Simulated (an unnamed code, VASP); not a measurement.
# ZnS: VASP beside the unnamed code

POSCAR

```
ZnS
1.0
    0.0000000000      2.6940858329      2.6940858329
    2.6940858329      0.0000000000      2.6940858329
    2.6940858329      2.6940858329      0.0000000000
Zn S
1 1
Direct
    0.0000000000      0.0000000000      0.0000000000
    0.2500000000      0.2500000000      0.2500000000
```

INCAR.step1

```
SYSTEM = ZnS
  PREC = Accurate
  ENCUT = 520
  EDIFF = 1E-5
  ISMEAR = 0
  SIGMA = 0.01
  LREAL = .FALSE.
  LASPH = .TRUE.
  NELM = 100
  ALGO = Normal
  ISIF = 2
  LWAVE = .TRUE.
  NBANDS = 16
  GGA = PE
```

Contents of INCAR.step2:

```
SYSTEM = ZnS
  PREC = Accurate
  ENCUT = 520
  EDIFF = 1E-6
  ISMEAR = 0
  SIGMA = 0.01
  LREAL = .FALSE.
  LASPH = .TRUE.
  NELM = 100
  ALGO = Normal
  ISIF = 2
  LWAVE = .FALSE.
  LCHARG = .TRUE.
  GGA = PE
  LHFCALC = .TRUE.
  AEXX = 0.25
  PRECFOCK = Normal
  LELF = .TRUE.
  LVHAR = .TRUE.
  NBANDS = 16
  ISTART = 1
```

Contents of KPOINTS:

```
Automatic mesh
0
G
  6 6 6
  0 0 0
```

Input for the unnamed code:

```yaml
crystal:
  lattice:
    - [0.0, 2.6940858329, 2.6940858329]
    - [2.6940858329, 0.0, 2.6940858329]
    - [2.6940858329, 2.6940858329, 0.0]
  atoms:
    - { symbol: Zn, position: [0.0, 0.0, 0.0] }
    - { symbol: S, position: [0.25, 0.25, 0.25] }
kpoints:
  mp_grid: { grid: [6, 6, 6] }
  band_path:
    path:
      - [0.0, 0.0, 0.0]
      - [-0.5, -0.5, 0.0]
      - [-0.375, -0.375, 0.25]
      - [-0.375, 0.0, 0.375]
      - [0.0, 0.0, 0.5]
      - [-0.5, -0.25, 0.25]
    npoints: 1
hamiltonian:
  xc: pbe0
scf:
  occupations: { method: fixed }
  n_extra_bands: 4
output:
  forces: true
  stress: true
  eigenvalues: true
```

Alike in both runs: task single point; functional PBE0; k mesh 6 × 6 × 6; no spin polarisation.

|  | VASP | unnamed code |
| --- | --- | --- |
| version | VASP 6.6.1 | unnamed code |
| potentials or method | VASP PAW PBE potentials, release 64 (Zn, S) | plane waves, PAW |
| plane-wave cutoff (eV) | 520 | 420 |
| occupations | gaussian, width 0.01 eV | fixed |
| valence electrons in the cell | 18 | 18 |

|  | VASP | unnamed code | unnamed code less VASP |
| --- | --- | --- | --- |
| gap on the k mesh at the Fermi level (eV) | 4.05 | 4.04 | -0.010 |
| pressure (GPa) | 1.3 | 1.4 | +0.05 |

The unnamed code's warnings: stress exchange threshold loose, stress scf threshold loose.

Cost of the runs:

- unnamed code: 36 s of wall time on 2 threads of an Arm Neoverse V1, started by `dft run input.yaml --threads 2 --pin off --max-ram 2211MiB --backend cpu --events-out ev --progress --plain --runs-dir out`.

Each time is that of a single run on a host shared with other jobs, which can slow it. A run may also have computed things that aren't shown. The unnamed code was a development build. These times show the scale of the cost.
